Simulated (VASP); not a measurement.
# GaAs (Imm2) in VASP: further runs, part 2 of 2

VASP 6.6.1.

## 5. Single point, PBEsol

INCAR

```
PREC = Accurate
ENCUT = 500
EDIFF = 1E-6
ISMEAR = 0
SIGMA = 0.01
LREAL = False
LASPH = True
NELM = 120
ALGO = Normal
ISIF = 2
LWAVE = False
LCHARG = True
GGA = PS
LELF = True
LVHAR = True
NBANDS = 16
GGA_COMPAT = False
```

KPOINTS

```
regular mesh
0
Gamma
  10 10 10
```

POSCAR

```
GaAs
1.0
   -0.0144630447      2.8158798708      2.8421878055
    2.8158798708     -0.0144630447      2.8421878055
    2.8014168261      2.8014168261      0.0000000000
Ga As
1 1
Direct
   -0.0007245173     -0.0007245173      0.0007245173
    0.2507245173      0.2507245173      0.2492754827
```

Potentials or basis: VASP PAW PBE potentials, release 64 (Ga_d, As).

The run is started by

```sh
$ cat potpaw_PBE.64/Ga_d/POTCAR potpaw_PBE.64/As/POTCAR > POTCAR
$ mpirun -np 1 vasp_std > vasp.out
```

OUTCAR:

```text
PREC = Accurate
   ENCUT = 500
   EDIFF = 1E-6
   ISMEAR = 0
   LREAL = False
   LASPH = True
   NELM = 120
   ISIF = 2
   GGA = PS

 ion  position               nearest neighbor table
   1  0.999  0.999  0.001-   2 2.44   2 2.44   2 2.45   2 2.45
   2  0.251  0.251  0.249-   1 2.44   1 2.44   1 2.45   1 2.45

  LATTYP: Found a body centered orthorhombic cell.
 ALAT       =     3.9618016693
 B/A-ratio  =     1.0103255214
 C/A-ratio  =     1.4347956020

  Lattice vectors:
[... 642 lines left out ...]

 [... further k-points ...]

------------------------ aborting loop because EDIFF is reached ----------------------------------------

  FORCE on cell =-STRESS in cart. coord.  units (eV):
  Direction    XX          YY          ZZ          XY          YZ          ZX
  --------------------------------------------------------------------------------------
  -------------------------------------------------------------------------------------
  Total        0.2012478      0.2012478      0.0386535      0.1616765      0.0000000      0.0000000
  in kB        7.1538897      7.1538897      1.3740431      5.7472208      0.0000000      0.0000000
  external PRESSURE =       5.2272742 kB  Pullay stress =       0.0000000 kB

 VOLUME and BASIS-vectors are now :
 -----------------------------------------------------------------------------
  energy-cutoff  :      500.00
  volume of cell :       45.07
      direct lattice vectors                 reciprocal lattice vectors
    -0.014463045  2.815879871  2.842187806    -0.176657039  0.176657039  0.175920817
     2.815879871 -0.014463045  2.842187806     0.176657039 -0.176657039  0.175920817
     2.801416826  2.801416826  0.000000000     0.178481115  0.178481115 -0.175920817

 POSITION                                       TOTAL-FORCE (eV/Angst)
 -----------------------------------------------------------------------------------
      2.80142      2.80142      5.68026        -0.000000     -0.000000      0.000419
      1.40071      1.40071      1.42521         0.000000      0.000000     -0.000419
 -----------------------------------------------------------------------------------
    total drift:                                0.000001      0.000001     -0.000198

  FREE ENERGIE OF THE ION-ELECTRON SYSTEM (eV)
  ---------------------------------------------------
  free  energy   TOTEN  =        -9.0896035369 eV

  energy  without entropy=       -9.0896035369  energy(sigma->0) =       -9.08960354
```

stdout:

```text
POSCAR found type information on POSCAR GaAs
 POSCAR found :  2 types and       2 ions
 scaLAPACK will be used
 -----------------------------------------------------------------------------
|                                                                             |
|                                                                             |
|     You enforced a specific xc type in the INCAR file but a different       |
|     I HOPE YOU KNOW WHAT YOU ARE DOING!                                     |
|                                                                             |
 -----------------------------------------------------------------------------

 LDA part: xc-table for (Slater+PW92), standard interpolation
 POSCAR, INCAR and KPOINTS ok, starting setup
 FFT: planning ... GRIDC
 FFT: planning ... GRID_SOFT
 FFT: planning ... GRID
 WAVECAR not read
 entering main loop
```

Wall time 2.9 min (1 thread of Intel Xeon 8259CL, shared host); peak memory 0.26 GiB.

What came out:

```
Free energy            : -9.0896 eV
Pressure               : 0.5 GPa
Band gap on the k mesh : 0.41 eV
```

Levels at points of the mesh, in eV from the valence-band top:
| k point | band 6 | band 7 | band 8 | band 9 | band 10 | band 11 | band 12 | band 13 |
| --- | --- | --- | --- | --- | --- | --- | --- | --- |
| (0.00, 0.00, 0.00) | -12.83 | -0.10 | -0.08 | 0.00 | 0.41 | 3.57 | 3.65 | 3.68 |
| (0.50, 0.00, 0.00) | -11.06 | -6.76 | -1.24 | -1.13 | 0.92 | 4.51 | 4.60 | 7.55 |
| (0.50, 0.50, 0.00) | -10.32 | -6.96 | -2.79 | -2.66 | 1.30 | 1.59 | 10.06 | 10.11 |
| (0.00, 0.00, 0.50) | -11.02 | -6.74 | -1.26 | -1.22 | 0.83 | 4.48 | 4.52 | 7.49 |
| (0.50, 0.00, 0.50) | -10.29 | -6.90 | -2.79 | -2.78 | 1.27 | 1.48 | 10.05 | 10.10 |

Caveat: semilocal functionals underestimate gaps, and a narrow one can read as zero; the PAW data sets were made with another functional, which shifts forces and pressure a little. A k mesh can miss the band edges.

## 6. Single point, PBEsol (strained cell)

INCAR

```
ALGO = Normal
EDIFF = 1E-6
ENCUT = 500
GGA = PS
GGA_COMPAT = False
ISIF = 2
ISMEAR = 0
LASPH = True
LCHARG = False
LREAL = False
LWAVE = False
NBANDS = 16
NELM = 120
PREC = Accurate
SIGMA = 0.02
```

KPOINTS

```
k-points
0
Gamma
  10 10 10
```

POSCAR

```
GaAs
1.0
   -0.0176857123      2.8191025384      2.8367882507
    2.8191025384     -0.0176857123      2.8367882507
    2.8014168261      2.8014168261      0.0000000000
Ga As
1 1
Direct
   -0.0008758592     -0.0008758592      0.0008758592
    0.2508758592      0.2508758592      0.2491241408
```

Potentials or basis: VASP PAW PBE potentials, release 64 (Ga_d, As).

The run is started by

```sh
$ cat potpaw_PBE.64/Ga_d/POTCAR potpaw_PBE.64/As/POTCAR > POTCAR
$ mpirun -np 1 vasp_std > vasp.out
```

OUTCAR:

```text
EDIFF = 1E-6
   ENCUT = 500
   GGA = PS
   ISIF = 2
   ISMEAR = 0
   LASPH = True
   LREAL = False
   NELM = 120
   PREC = Accurate

 ion  position               nearest neighbor table
   1  0.999  0.999  0.001-   2 2.44   2 2.44   2 2.45   2 2.45
   2  0.251  0.251  0.249-   1 2.44   1 2.44   1 2.45   1 2.45

  LATTYP: Found a body centered orthorhombic cell.
 ALAT       =     3.9618016693
 B/A-ratio  =     1.0126262626
 C/A-ratio  =     1.4320697942

  Lattice vectors:
[... 644 lines left out ...]

------------------------ aborting loop because EDIFF is reached ----------------------------------------

  FORCE on cell =-STRESS in cart. coord.  units (eV):
  Direction    XX          YY          ZZ          XY          YZ          ZX
  --------------------------------------------------------------------------------------
  -------------------------------------------------------------------------------------
  Total        0.1769832      0.1769832      0.0668567      0.1976285      0.0000000      0.0000000
  in kB        6.2889933      6.2889933      2.3757132      7.0226122      0.0000000      0.0000000
  external PRESSURE =       4.9845666 kB  Pullay stress =       0.0000000 kB

 VOLUME and BASIS-vectors are now :
 -----------------------------------------------------------------------------
  energy-cutoff  :      500.00
  volume of cell :       45.09
      direct lattice vectors                 reciprocal lattice vectors
    -0.017685712  2.819102538  2.836788251    -0.176255665  0.176255665  0.176255665
     2.819102538 -0.017685712  2.836788251     0.176255665 -0.176255665  0.176255665
     2.801416826  2.801416826  0.000000000     0.178481115  0.178481115 -0.176255665

 POSITION                                       TOTAL-FORCE (eV/Angst)
 -----------------------------------------------------------------------------------
      2.80142      2.80142      5.66861         0.000000      0.000000     -0.000650
      1.40071      1.40071      1.42336         0.000000      0.000000      0.000650
 -----------------------------------------------------------------------------------
    total drift:                                0.000001      0.000001     -0.000201

  FREE ENERGIE OF THE ION-ELECTRON SYSTEM (eV)
  ---------------------------------------------------
  free  energy   TOTEN  =        -9.0895264561 eV

  energy  without entropy=       -9.0895264561  energy(sigma->0) =       -9.08952646
```

stdout:

```text
POSCAR found type information on POSCAR GaAs
 POSCAR found :  2 types and       2 ions
 scaLAPACK will be used
 -----------------------------------------------------------------------------
|                                                                             |
|                                                                             |
|     You enforced a specific xc type in the INCAR file but a different       |
|     I HOPE YOU KNOW WHAT YOU ARE DOING!                                     |
|                                                                             |
 -----------------------------------------------------------------------------

 LDA part: xc-table for (Slater+PW92), standard interpolation
 POSCAR, INCAR and KPOINTS ok, starting setup
 FFT: planning ... GRIDC
 FFT: planning ... GRID_SOFT
 FFT: planning ... GRID
 WAVECAR not read
 entering main loop
```

Run time: 3 min. Hardware: 1 thread of Intel Xeon 8259CL, shared host; peak memory 0.26 GiB.

Results:

```
Free energy            : -9.0895 eV
Pressure               : 0.5 GPa
Band gap on the k mesh : 0.41 eV
```

Caveat: the cell differs from its parent crystal (strained cell); semilocal functionals underestimate gaps, and a narrow one can read as zero; the PAW data sets were made with another functional, which shifts forces and pressure a little. A k mesh can miss the band edges.

## 7. The runs side by side

| cell | smearing | gap on the mesh (eV) | pressure (GPa) |
| --- | --- | --- | --- |
| a = 3.999, b = 3.999, c = 3.962 Å, angles 60.3, 60.3, 60.1°, 2 atoms, atomic positions A | gaussian 0.02 eV | 0.41 | 0.6 |
| a = 4.001, b = 4.001, c = 3.962 Å, angles 60.3, 60.3, 60.1°, 2 atoms, atomic positions A | gaussian 0.02 eV | 0.41 | 0.5 |
| a = 4.001, b = 4.001, c = 3.962 Å, angles 60.3, 60.3, 60.0°, 2 atoms, atomic positions B | gaussian 0.02 eV | 0.41 | 0.5 |
| a = 4.001, b = 4.001, c = 3.962 Å, angles 60.3, 60.3, 60.0°, 2 atoms, atomic positions B | gaussian 0.01 eV | 0.41 | 0.5 |
| a = 3.999, b = 3.999, c = 3.962 Å, angles 60.3, 60.3, 60.2°, 2 atoms, atomic positions A | gaussian 0.02 eV | 0.41 | 0.5 |

Alike in all rows: task single point; level PBEsol; potentials or basis VASP PAW PBE potentials, release 64 (Ga_d, As); no spin polarisation; k mesh 10 × 10 × 10; cutoff (eV) 500.

Caveats: semilocal functionals underestimate gaps, and a narrow one can read as zero; the PAW data sets were made with another functional, which shifts forces and pressure a little.

Total energies depend on the potentials used, so only differences within one code and one set of settings carry meaning.
